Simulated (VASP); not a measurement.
# B (Fm-3m) in VASP: notebook, part 3 of 3

VASP 6.6.1.

## Step 5: Single point, PBEsol

INCAR

```
SYSTEM = B
ALGO = Normal
EDIFF = 1E-6
ENCUT = 520
GGA = PS
ISIF = 2
ISMEAR = 0
LASPH = .True.
LCHARG = .True.
LELF = .True.
LREAL = .False.
LVHAR = .True.
LWAVE = .False.
NBANDS = 8
NELM = 60
PREC = Accurate
SIGMA = 0.1
```

KPOINTS

```
k-points
0
Gamma
  24 24 24
  0 0 0
```

POSCAR

```
B
1.0
    0.0000000000      1.4278772881      1.4278772881
    1.4278772881      0.0000000000      1.4278772881
    1.4278772881      1.4278772881      0.0000000000
B
1
Direct
    0.0000000000      0.0000000000      0.0000000000
```

Potentials or basis: VASP PAW PBE potentials, release 64 (B).

The run is started by

```
> cat potpaw_PBE.64/B/POTCAR > POTCAR
> mpirun -np 1 vasp_std > vasp.out
```

OUTCAR:

```text
SYSTEM = B
   EDIFF = 1E-6
   ENCUT = 520
   GGA = PS
   ISIF = 2
   ISMEAR = 0
   LASPH = .True.
   LREAL = .False.
   NELM = 60
   PREC = Accurate

 ion  position               nearest neighbor table
   1  0.000  0.000  0.000-

  LATTYP: Found a face centered cubic cell.
 ALAT       =     2.8557545762

  Lattice vectors:

 A1 = (   0.0000000000,   1.4278772881,   1.4278772881)
 A2 = (   1.4278772881,   0.0000000000,   1.4278772881)
 A3 = (   1.4278772881,   1.4278772881,   0.0000000000)

Analysis of symmetry for initial positions (statically):
=====================================================================
 Subroutine PRICEL returns:
 Original cell was already a primitive cell.

 Routine SETGRP: Setting up the symmetry group for a
 face centered cubic supercell.

 Subroutine GETGRP returns: Found 48 space group operations
 (whereof 48 operations were pure point group operations)
 out of a pool of 48 trial point group operations.

The static configuration has the point symmetry O_h .

Analysis of symmetry for dynamics (positions and initial velocities):
=====================================================================
 Subroutine PRICEL returns:
 Original cell was already a primitive cell.

 Routine SETGRP: Setting up the symmetry group for a
 face centered cubic supercell.

 Subroutine GETGRP returns: Found 48 space group operations
 (whereof 48 operations were pure point group operations)
 out of a pool of 48 trial point group operations.

The dynamic configuration has the point symmetry O_h .

 Subroutine INISYM returns: Found 48 space group operations
 (whereof 48 operations are pure point group operations),
 and found     1 'primitive' translations

----------------------------------------------------------------------------------------

                                     Primitive cell

  volume of cell :       5.8224

  direct lattice vectors                    reciprocal lattice vectors
     0.000000000  1.427877288  1.427877288    -0.350170147  0.350170147  0.350170147
     1.427877288  0.000000000  1.427877288     0.350170147 -0.350170147  0.350170147
     1.427877288  1.427877288  0.000000000     0.350170147  0.350170147 -0.350170147

  length of vectors
     2.019323426  2.019323426  2.019323426     0.606512486  0.606512486  0.606512486

  position of ions in fractional coordinates (direct lattice)
     0.000000000  0.000000000  0.000000000

  ion indices of the primitive-cell ions
   primitive index   ion index
                 1           1

----------------------------------------------------------------------------------------

 KPOINTS: k-points

Automatic generation of k-mesh.
 Grid dimensions read from file:
 generate k-points for:   24   24   24

 Generating k-lattice:

  Cartesian coordinates                     Fractional coordinates (reciprocal lattice)
    -0.014590423  0.014590423  0.014590423     0.041666667  0.000000000  0.000000000
     0.014590423 -0.014590423  0.014590423     0.000000000  0.041666667  0.000000000
     0.014590423  0.014590423 -0.014590423     0.000000000  0.000000000  0.041666667

  Length of vectors
     0.025271354  0.025271354  0.025271354

  Shift w.r.t. Gamma in fractional coordinates (k-lattice)
     0.000000000  0.000000000  0.000000000

 Subroutine IBZKPT returns following result:
 ===========================================

 Found    413 irreducible k-points:

 Following reciprocal coordinates:
            Coordinates               Weight
  0.000000  0.000000  0.000000      1.000000
  0.041667  0.000000  0.000000      8.000000
  0.083333  0.000000  0.000000      8.000000
  0.125000  0.000000  0.000000      8.000000
  0.166667  0.000000  0.000000      8.000000
  0.208333  0.000000  0.000000      8.000000
[... 16 lines left out ...]
  0.416667  0.041667  0.000000     24.000000
  0.458333  0.041667  0.000000     24.000000
 [... further k-points ...]
   k-points           NKPTS =    413   k-points in BZ     NKDIM =    413   number of bands    NBANDS=      8
   number of dos      NEDOS =    301   number of ions     NIONS =      1
   total plane-waves  NPLWV =   4096
   dimension x,y,z NGX =    16 NGY =   16 NGZ =   16
   dimension x,y,z NGXF=    32 NGYF=   32 NGZF=   32
   ions per type =               1
   NGX,Y,Z   is equivalent  to a cutoff of  13.17, 13.17, 13.17 a.u.
   NGXF,Y,Z  is equivalent  to a cutoff of  26.34, 26.34, 26.34 a.u.
 SYSTEM =  B
   PREC   = accura    normal or accurate (medium, high low for compatibility)
   ISTART =      0    job   : 0-new  1-cont  2-samecut
   ICHARG =      2    charge: 1-file 2-atom 10-const
   ISPIN  =      1    spin polarized calculation?
   LNONCOLLINEAR =      F non collinear calculations
   LSORBIT =      F    spin-orbit coupling
   LASPH  =      T    aspherical Exc in radial PAW
   ENCUT  =  520.0 eV  38.22 Ry    6.18 a.u.   3.75  3.75  3.75*2*pi/ulx,y,z
   NELM   =     60;   NELMIN=  2; NELMDL= -5     # of ELM steps
   EDIFF  = 0.1E-05   stopping-criterion for ELM
   LREAL  =      F    real-space projection
   EDIFFG = 0.1E-04   stopping-criterion for IOM
   NSW    =      0    number of steps for IOM
   IBRION =     -1    ionic relax: 0-MD 1-quasi-New 2-CG
   NFREE  =      0    steps in history (QN), initial steepest desc. (CG)
   ISIF   =      2    stress and relaxation
   ISYM   =      2    0-nonsym 1-usesym 2-fastsym
   POTIM  = 0.5000    time-step for ionic-motion
   TEBEG  =    0.0;   TEEND  =   0.0 temperature during run
   PSTRESS=    0.0 pullay stress
   NELECT =       3.0000    total number of electrons
   NUPDOWN=      -1.0000    fix difference up-down
   EMIN   =  10.00;   EMAX   =-10.00  energy-range for DOS
   EFERMI =   0.00;   METHOD = LEGACY
   ISMEAR =     0;   SIGMA  =   0.10  broadening in eV -4-tet -1-fermi 0-gaus
   EFERMI_NEDOS =   21; number of points for ismear=-14 and -15
   IALGO  =     38    algorithm
   IMIX   =      4    mixing-type and parameters
     AMIX     =   0.40;   BMIX     =  1.00
     AMIX_MAG =   1.60;   BMIX_MAG =  1.00
  volume/ion in A,a.u.               =       5.82        39.29
  Fermi-wavevector in a.u.,A,eV,Ry     =   1.312445  2.480161 23.436188  1.722511
  Thomas-Fermi vector in A             =   2.442837
   LORBIT       =      0    0 simple, 1 ext, 2 COOP (PROOUT), +10 PAW based schemes
   GGA     = PS    functional components
   LHFCALC =     F    Hartree Fock is set to
   AEXX    =    0.0000 exact exchange contribution
   IVDW    =     0    specifies the selected vdW correction
   LEPSILON=     F    determine dielectric tensor
   LRPA    =     F    only Hartree local field effects (RPA)
 non-spin polarized calculation
 Gauss-broadening in eV      SIGMA  =   0.10
  energy-cutoff  :      520.00
  volume of cell :        5.82
 maximum number of plane-waves:       169
   NGX =  7   NGY =  7   NGZ =  7

 number of electron       3.0000000 magnetization

 Free energy of the ion-electron system (eV)
  ---------------------------------------------------
  ext. energy  EPLUGINS =         0.00000000
  ---------------------------------------------------
  free energy    TOTEN  =        -5.75523442 eV

  energy without entropy =       -5.75399080  energy(sigma->0) =       -5.75461261

 E-fermi :  10.6801     XC(G=0): -13.0831

 val. band max:       10.6197096984   @ k =  -0.4583   0.3750   0.0000
 cond. band min:      10.6832443595   @ k =   0.5000   0.2500   0.1250
 fundamental gap:      0.0635346611
 Fermi energy:        10.6801178258

 k-point     1 :       0.0000    0.0000    0.0000
  band No.  band energies     occupation
      1      -8.6322      2.00000
      2      26.8623      0.00000
      3      26.8623      0.00000
      4      26.8623      0.00000
      5      43.3934      0.00000
      6      43.3934      0.00000
      7      43.3934      0.00000
      8      47.1366      0.00000
[... 243 lines left out ...]
 k-point    24 :       0.4583    0.0417    0.0000
  band No.  band energies     occupation
      1      -0.3542      2.00000
      2       6.3503      2.00000
      3      23.5703      0.00000
      4      23.8740      0.00000
      5      38.5178      0.00000
      6      40.8571      0.00000
      7      44.5696      0.00000
      8      45.0003      0.00000

 [... further k-points ...]

------------------------ aborting loop because EDIFF is reached ----------------------------------------

  FORCE on cell =-STRESS in cart. coord.  units (eV):
  Direction    XX          YY          ZZ          XY          YZ          ZX
  --------------------------------------------------------------------------------------
  -------------------------------------------------------------------------------------
  Total        0.0144041      0.0144041      0.0144041      0.0000000      0.0000000     -0.0000000
  in kB        3.9636341      3.9636341      3.9636341      0.0000000      0.0000000     -0.0000000
  external PRESSURE =       3.9636341 kB  Pullay stress =       0.0000000 kB

 VOLUME and BASIS-vectors are now :
 -----------------------------------------------------------------------------
  energy-cutoff  :      520.00
  volume of cell :        5.82
      direct lattice vectors                 reciprocal lattice vectors
     0.000000000  1.427877288  1.427877288    -0.350170147  0.350170147  0.350170147
     1.427877288  0.000000000  1.427877288     0.350170147 -0.350170147  0.350170147
     1.427877288  1.427877288  0.000000000     0.350170147  0.350170147 -0.350170147

 POSITION                                       TOTAL-FORCE (eV/Angst)
 -----------------------------------------------------------------------------------
      0.00000      0.00000      0.00000        -0.000000     -0.000000     -0.000000
 -----------------------------------------------------------------------------------
    total drift:                               -0.000000     -0.000000     -0.000000

  FREE ENERGIE OF THE ION-ELECTRON SYSTEM (eV)
  ---------------------------------------------------
  free  energy   TOTEN  =        -5.7552344168 eV

  energy  without entropy=       -5.7539907999  energy(sigma->0) =       -5.75461261
```

OSZICAR:

```text
N       E                     dE             d eps       ncg     rms          rms(c)
DAV:   1    -0.380782972789E+01   -0.38078E+01   -0.15985E+03  7360   0.300E+02
DAV:   2    -0.576134749612E+01   -0.19535E+01   -0.18750E+01  9016   0.349E+01
DAV:   3    -0.576308293082E+01   -0.17354E-02   -0.17354E-02  7296   0.111E+00
DAV:   4    -0.576308298073E+01   -0.49907E-07   -0.49807E-07  9544   0.562E-03
DAV:   5    -0.576308298033E+01    0.40339E-09   -0.19263E-11  7408   0.176E-05    0.180E+00
DAV:   6    -0.575801605555E+01    0.50669E-02   -0.22934E-04  7720   0.118E-01    0.107E+00
DAV:   7    -0.575523416591E+01    0.27819E-02   -0.54696E-04  7192   0.194E-01    0.335E-02
DAV:   8    -0.575523441682E+01   -0.25091E-06   -0.74470E-07  8568   0.708E-03
   1 F= -.57552344E+01 E0= -.57546126E+01  d E =-.124362E-02
```

It took 3.5 s on 1 thread of Intel Xeon 6975P-C (Granite Rapids), shared host; peak memory 0.12 GiB.

Results:

- Free energy: -5.7552 eV
- Pressure: 0.4 GPa

Levels at points of the mesh, in eV from the Fermi level:
```csv
k point,band 1,band 2,band 3,band 4,band 5
"(0.00, 0.00, 0.00)",-19.31,16.18,16.18,16.18,32.71
"(0.50, 0.00, 0.00)",-10.13,-5.62,13.20,13.20,29.43
"(0.50, 0.50, 0.00)",-7.29,-0.23,6.16,6.16,16.10
```

Caveat: the PAW data sets were made with another functional, which shifts forces and pressure a little.

## Step 6: Relaxation of cell and atoms, PBEsol

INCAR

```
SYSTEM = B
PREC     = Accurate       ! precision mode
ENCUT    = 600            ! plane-wave cutoff, eV
EDIFF    = 1E-7           ! SCF threshold, eV
ISMEAR   = 0              ! smearing method
SIGMA    = 0.1            ! smearing width, eV
LREAL    = .False.        ! projectors in reciprocal space
LASPH    = .True.         ! aspherical terms in the spheres
NELM     = 60             ! most SCF steps
ALGO     = Fast           ! electronic algorithm
ISIF     = 3              ! what is computed and relaxed
LWAVE    = .False.        ! write WAVECAR
LCHARG   = .False.        ! write CHGCAR
GGA      = PS             ! functional
IBRION   = 2              ! ionic algorithm
NSW      = 80             ! ionic steps
EDIFFG   = -0.01          ! ionic threshold
```

KPOINTS

```
regular mesh
0
Gamma
  24 24 24
  0 0 0
```

POSCAR

```
B
1.0
    0.0000000000      1.4285770449      1.4285770449
    1.4285770449      0.0000000000      1.4285770449
    1.4285770449      1.4285770449      0.0000000000
B
1
Direct
    0.0000000000      0.0000000000      0.0000000000
```

Potentials or basis: VASP PAW PBE potentials, release 64 (B).

The run is started by

```
> cat potpaw_PBE.64/B/POTCAR > POTCAR
> mpirun -np 1 vasp_std > vasp.out
```

Wall time 24 s (1 thread of AMD EPYC 7R13, shared host); peak memory 0.09 GiB.

The run converged. Its results:

```yaml
Free_energy: -5.7565 eV
Pressure_after_relaxing: -0.1 GPa
```

Final structure:
```xyz
1
Lattice="0.0000 1.4286 1.4286 1.4286 0.0000 1.4286 1.4286 1.4286 0.0000" Properties=species:S:1:pos:R:3 pbc="T T T"
B     0.0000    0.0000    0.0000
```

Levels at points of the mesh, in eV from the Fermi level:
| k point | band 1 | band 2 | band 3 | band 4 |
| --- | --- | --- | --- | --- |
| (0.00, 0.00, 0.00) | -19.29 | 16.16 | 16.16 | 16.16 |
| (0.50, 0.00, 0.00) | -10.11 | -5.62 | 13.18 | 13.18 |
| (0.50, 0.50, 0.00) | -7.28 | -0.23 | 6.16 | 6.16 |

Caveat: the relaxation stopped at its first step, so nothing moved; the PAW data sets were made with another functional, which shifts forces and pressure a little.

## Step 7: Overview

| task | cell | k mesh | cutoff (eV) | gap on the mesh (eV) | pressure (GPa) |
| --- | --- | --- | --- | --- | --- |
| single point | a = 2.020 Å, angles 60.0°, 1 atom | 10 × 10 × 10 | 520 | none | 0.0 |
| single point | a = 2.247 Å, angles 60.0°, 1 atom | 10 × 10 × 10 | 520 | none | -49.5 |
| relaxation of cell and atoms | relaxed from a = 2.247 Å, angles 60.0°, 1 atom | 10 × 10 × 10 | 600 | none | 0.7 |
| single point | a = 2.019 Å, angles 60.0°, 1 atom | 24 × 24 × 24 | 520 | none | 0.4 |
| relaxation of cell and atoms | relaxed from a = 2.020 Å, angles 60.0°, 1 atom | 24 × 24 × 24 | 600 | none | -0.1 |

Alike in all rows: level PBEsol; potentials or basis VASP PAW PBE potentials, release 64 (B); no spin polarisation; smearing gaussian 0.1 eV.

Caveats: some runs use coarse meshes; the PAW data sets were made with another functional, which shifts forces and pressure a little; the relaxation stopped at its first step, so nothing moved (some runs).

Total energies depend on the potentials used, so only differences within one code and one set of settings carry meaning.
